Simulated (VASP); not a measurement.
# InP in VASP: relaxation of the atoms with PBE+D3(BJ)

Aim: the relaxation of the atoms of InP with PBE+D3(BJ).

Everything below comes from runs of VASP 6.6.1. Logs are shortened: lines on timing, memory, paths and dates and some standing lists are left out, and cuts for length are marked.

## Step 1: The cell of the first run

The cell holds a slab with vacuum, 12 atoms: a = 8.335 Å, b = 5.894 Å, c = 20.167 Å, α = 90.00°, β = 90.00°, γ = 90.00°.

## Step 2: Relaxation of the atoms, PBE+D3(BJ)

Contents of INCAR:

```
  PREC = Accurate
  ENCUT = 520
  EDIFF = 1E-7
  ISMEAR = 0
  SIGMA = 0.05
  LREAL = False
  LASPH = True
  NELM = 80
  ALGO = Normal
  ISIF = 2
  LWAVE = False
  LCHARG = False
  LDIPOL = True
  IDIPOL = 3
  DIPOL = 0.5 0.5 0.500
  GGA = PE
  IVDW = 12
  IBRION = 2
  NSW = 90
  EDIFFG = -0.03
  KPAR = 2
```

Contents of KPOINTS:

```
Automatic mesh
0
Gamma
  2 3 1
```

Contents of POSCAR:

```
InP
1.0
    8.3347933232      0.0000000000      0.0000000000
    0.0000000000      5.8935888786      0.0000000000
    0.0000000000      0.0000000000     20.1673966616
In P
6 6
Selective dynamics
Direct
    0.2500000000      0.5000000000      0.3966798558  F F F
    0.7500000000      0.5000000000      0.3966798558  F F F
    0.5000000000      0.0000000000      0.5000000000  T T T
    0.0000000000      0.0000000000      0.5000000000  T T T
    0.7500000000      0.5000000000      0.6033201442  T T T
    0.2500000000      0.5000000000      0.6033201442  T T T
    0.5000000000      0.2500000000      0.3966798558  F F F
    0.0000000000      0.2500000000      0.3966798558  F F F
    0.7500000000      0.7500000000      0.5000000000  T T T
    0.2500000000      0.7500000000      0.5000000000  T T T
    0.0000000000      0.2500000000      0.6033201442  T T T
    0.5000000000      0.2500000000      0.6033201442  T T T
```

Potentials or basis: VASP PAW PBE potentials, release 64 (In_d, P).

Started as:

```
cat potpaw_PBE.64/In_d/POTCAR potpaw_PBE.64/P/POTCAR > POTCAR
mpirun -np 4 vasp_std > vasp.out
```

OUTCAR:

```text
PREC = Accurate
   ENCUT = 520
   EDIFF = 1E-7
   ISMEAR = 0
   LREAL = False
   LASPH = True
   NELM = 80
   ISIF = 2
   GGA = PE
   IVDW = 12
   IBRION = 2
   NSW = 90
   EDIFFG = -0.03
 IVDW          = 12

 ion  position               nearest neighbor table
   1  0.250  0.500  0.397-   7 2.55   8 2.55  10 2.55
   2  0.750  0.500  0.397-   7 2.55   8 2.55   9 2.55
   3  0.500  0.000  0.500-   9 2.55  10 2.55   7 2.55  12 2.55
   4  0.000  0.000  0.500-   9 2.55  10 2.55   8 2.55  11 2.55
   5  0.750  0.500  0.603-  11 2.55  12 2.55   9 2.55
   6  0.250  0.500  0.603-  11 2.55  12 2.55  10 2.55
   7  0.500  0.250  0.397-   1 2.55   2 2.55   3 2.55
   8  0.000  0.250  0.397-   1 2.55   2 2.55   4 2.55
   9  0.750  0.750  0.500-   3 2.55   4 2.55   2 2.55   5 2.55
  10  0.250  0.750  0.500-   3 2.55   4 2.55   1 2.55   6 2.55
  11  0.000  0.250  0.603-   5 2.55   6 2.55   4 2.55
  12  0.500  0.250  0.603-   5 2.55   6 2.55   3 2.55
[... 8 lines left out ...]
 A1 = (   0.0000000000,  -5.8935888786,   0.0000000000)
 A2 = (   8.3347933232,   0.0000000000,   0.0000000000)
 A3 = (   0.0000000000,   0.0000000000,  20.1673966616)

Analysis of symmetry for initial positions (statically):
=====================================================================
 Subroutine PRICEL returns following result:

  LATTYP: Found a simple orthorhombic cell.
 ALAT       =     4.1673966616
 B/A-ratio  =     1.4142135624
 C/A-ratio  =     4.8393273545
[... 12 lines left out ...]
 Subroutine GETGRP returns: Found  4 space group operations
 (whereof  4 operations were pure point group operations)
 out of a pool of  8 trial point group operations.

The static configuration has the point symmetry C_2v.

Analysis of symmetry for dynamics (positions and initial velocities):
=====================================================================
 Subroutine PRICEL returns following result:

  LATTYP: Found a simple orthorhombic cell.
 ALAT       =     4.1673966616
 B/A-ratio  =     1.4142135624
 C/A-ratio  =     4.8393273545
[... 12 lines left out ...]
 Subroutine GETGRP returns: Found  4 space group operations
 (whereof  4 operations were pure point group operations)
 out of a pool of  8 trial point group operations.

The dynamic configuration has the point symmetry C_2v.

Analysis of constrained symmetry for selective dynamics:
=====================================================================
 Subroutine PRICEL returns following result:

  LATTYP: Found a simple orthorhombic cell.
 ALAT       =     4.1673966616
 B/A-ratio  =     1.4142135624
 C/A-ratio  =     4.8393273545
[... 12 lines left out ...]
 Subroutine GETGRP returns: Found  2 space group operations
 (whereof  2 operations were pure point group operations)
 out of a pool of  8 trial point group operations.

The constrained configuration has the point symmetry C_1h.
[... 137 lines left out ...]

------------------------ aborting loop because EDIFF is reached ----------------------------------------

 vacuum level on the upper side and lower side of the slab       (xc-potential included)        -0.067        -0.067

 Edisp (eV)   -2.32299

 E8    (eV) :    -1.0789

  FORCE on cell =-STRESS in cart. coord.  units (eV):
  Direction    XX          YY          ZZ          XY          YZ          ZX
  --------------------------------------------------------------------------------------
  -------------------------------------------------------------------------------------
  Total      -2.84443    -5.99709     4.03293     0.00000    -0.00000     0.00000
  in kB      -4.60025    -9.69899     6.52240     0.00000    -0.00000     0.00000
  external pressure =       -2.59 kB  Pullay stress =        0.00 kB
[... 27 lines left out ...]
  FREE ENERGIE OF THE ION-ELECTRON SYSTEM (eV)
  ---------------------------------------------------
  free  energy   TOTEN  =       -46.6142229417 eV

  energy  without entropy=      -46.6014649818  energy(sigma->0) =      -46.60784396

 dipolmoment           0.000000      0.000000     -0.013575 electrons x Angstroem

--------------------------------------- Ionic step        2  -------------------------------------------

 number of electron     107.9999999 magnetization

------------------------ aborting loop because EDIFF is reached ----------------------------------------
[... 89 lines left out ...]
  FREE ENERGIE OF THE ION-ELECTRON SYSTEM (eV)
  ---------------------------------------------------
  free  energy   TOTEN  =       -47.4483637535 eV

  energy  without entropy=      -47.4483637535  energy(sigma->0) =      -47.44836375

[... ionic steps 4 to 20 ...]

--------------------------------------- Ionic step       21  -------------------------------------------

 number of electron     107.9999997 magnetization

------------------------ aborting loop because EDIFF is reached ----------------------------------------
[... 95 lines left out ...]
--------------------------------------- Ionic step       23  -------------------------------------------

 number of electron     107.9999993 magnetization

 dipolmoment           0.000000      0.000000      0.137414 electrons x Angstroem

 Free energy of the ion-electron system (eV)
  ---------------------------------------------------
  ext. energy  EPLUGINS =         0.00000000
  ---------------------------------------------------
  free energy    TOTEN  =       -45.85912225 eV

  energy without entropy =      -45.85912225  energy(sigma->0) =      -45.85912225

 E-fermi :  -1.6056     XC(G=0):  -3.5707

 val. band max:       -1.8638913556   @ k =   0.0000   0.0000   0.0000
 cond. band min:      -1.1935594317   @ k =   0.0000   0.3333   0.0000
 fundamental gap:      0.6703319239
 Fermi energy:        -1.6056299189

 k-point     1 :       0.0000    0.0000    0.0000
  band No.  band energies     occupation
      1     -16.2707      2.00000
      2     -16.2632      2.00000
      3     -16.2226      2.00000
      4     -16.1947      2.00000
      5     -16.1875      2.00000
      6     -16.1800      2.00000
[... 257 lines left out ...]
     63       2.2117      0.00000
     64       2.2117      0.00000

------------------------ aborting loop because EDIFF is reached ----------------------------------------

 vacuum level on the upper side and lower side of the slab       (xc-potential included)         0.237        -0.254

 Edisp (eV)   -2.31602

 E8    (eV) :    -1.0776

  FORCE on cell =-STRESS in cart. coord.  units (eV):
  Direction    XX          YY          ZZ          XY          YZ          ZX
  --------------------------------------------------------------------------------------
  -------------------------------------------------------------------------------------
  Total      -3.66901    -5.39789    -0.01738     0.00000     0.00096     0.00000
  in kB      -5.93383    -8.72992    -0.02810     0.00000     0.00156     0.00000
  external pressure =       -4.90 kB  Pullay stress =        0.00 kB
[... 27 lines left out ...]
  FREE ENERGIE OF THE ION-ELECTRON SYSTEM (eV)
  ---------------------------------------------------
  free  energy   TOTEN  =       -48.1751445122 eV

  energy  without entropy=      -48.1751445122  energy(sigma->0) =      -48.17514451

 reached required accuracy - stopping structural energy minimisation

 vacuum level on the upper side and lower side of the slab         3.327         2.823
```

OSZICAR:

```text
N       E                     dE             d eps       ncg     rms          rms(c)
DAV:   1     0.897001261783E+03    0.89700E+03   -0.43353E+04   592   0.138E+03
DAV:   2     0.527210810952E+02   -0.84428E+03   -0.83012E+03   592   0.344E+02
DAV:   3    -0.443305633417E+02   -0.97052E+02   -0.96364E+02   632   0.158E+02
[... 404 lines left out ...]
DAV:   6    -0.458591218464E+02   -0.32487E-06   -0.25065E-06   632   0.730E-03    0.276E-03
DAV:   7    -0.458591219499E+02   -0.10353E-06   -0.29787E-07   448   0.337E-03    0.233E-03
DAV:   8    -0.458591220840E+02   -0.13410E-06   -0.92068E-08   352   0.265E-03    0.697E-04
DAV:   9    -0.458591221890E+02   -0.10498E-06   -0.31435E-08   344   0.132E-03    0.399E-04
DAV:  10    -0.458591222509E+02   -0.61891E-07   -0.98553E-09   352   0.993E-04
  23 F= -.48175145E+02 E0= -.48175145E+02  d E =-.370989E-03
```

CONTCAR:

```text
InP
   1.00000000000000
     8.3347933231999995    0.0000000000000000    0.0000000000000000
     0.0000000000000000    5.8935888786000001    0.0000000000000000
     0.0000000000000000    0.0000000000000000   20.1673966616000016
  In              P
     6     6
Selective dynamics
Direct
[... 13 lines left out ...]
  0.00000000E+00  0.00000000E+00  0.00000000E+00
  0.00000000E+00  0.00000000E+00  0.00000000E+00
  0.00000000E+00  0.00000000E+00  0.00000000E+00
  0.00000000E+00  0.00000000E+00  0.00000000E+00
  0.00000000E+00  0.00000000E+00  0.00000000E+00
  0.00000000E+00  0.00000000E+00  0.00000000E+00
  0.00000000E+00  0.00000000E+00  0.00000000E+00
  0.00000000E+00  0.00000000E+00  0.00000000E+00
  0.00000000E+00  0.00000000E+00  0.00000000E+00
  0.00000000E+00  0.00000000E+00  0.00000000E+00
  0.00000000E+00  0.00000000E+00  0.00000000E+00
  0.00000000E+00  0.00000000E+00  0.00000000E+00
```

Run time: 50 min. Hardware: 4 MPI ranks of Intel Xeon Platinum 8259CL at 2.50GHz (Skylake/Cascade Lake), shared host; peak memory 0.68 GiB.

Results:

| Property | Result |
| --- | --- |
| Free energy | -48.1751 eV |
| Energy gained by relaxing | 130.1 meV/atom |
| Ionic steps | 23 |
| Band gap on the k mesh | 0.67 eV |
| Dispersion energy per atom | -0.193 eV |

Step by step:
```tsv
step	energy change (eV)	largest force on free atoms (eV/Å)	pressure (GPa)
1	0.0000	1.3082	-0.26
2	-0.3716	1.0632	-0.26
3	-0.8341	0.9579	-0.19
4	-0.8744	1.1576	-0.16
5	-1.1941	0.9248	-0.35
6	-1.3983	0.7748	-0.64
7	-1.4833	0.2105	-0.63
8	-1.4900	0.2301	-0.62
9	-1.5015	0.1401	-0.62
10	-1.5098	0.2155	-0.62
11	-1.5189	0.1528	-0.60
12	-1.5304	0.1946	-0.52
13	-1.5395	0.1484	-0.50
14	-1.5492	0.1669	-0.44
15	-1.5545	0.0777	-0.42
16	-1.5549	0.0854	-0.41
17	-1.5563	0.0603	-0.43
18	-1.5571	0.0690	-0.45
19	-1.5581	0.0574	-0.46
20	-1.5590	0.0717	-0.47
21	-1.5601	0.0475	-0.48
22	-1.5606	0.0414	-0.49
23	-1.5609	0.0142	-0.49
```

Final structure:
```
In P
1.0
     8.33479    0.00000    0.00000
     0.00000    5.89359    0.00000
     0.00000    0.00000   20.16740
In P
6 6
Direct
  0.25000 0.50000 0.39668
  0.75000 0.50000 0.39668
  0.50000 0.05571 0.51092
  0.00000 0.05571 0.51092
  0.75000 0.48815 0.58096
  0.25000 0.48815 0.58096
  0.50000 0.25000 0.39668
  0.00000 0.25000 0.39668
  0.75000 0.80277 0.49286
  0.25000 0.80277 0.49286
  0.00000 0.28232 0.62018
  0.50000 0.28232 0.62018
```

Levels at points of the mesh, in eV from the valence-band top:
```csv
k point,band 52,band 53,band 54,band 55,band 56,band 57
"(0.00, 0.00, 0.00)",-0.51,-0.28,0.00,0.68,0.81,1.67
"(0.50, 0.00, 0.00)",-0.76,-0.38,-0.38,1.14,1.14,2.23
```

Caveat: semilocal functionals underestimate gaps, and a narrow one can read as zero; spin-orbit coupling is left out, which moves the levels of the heavy elements.
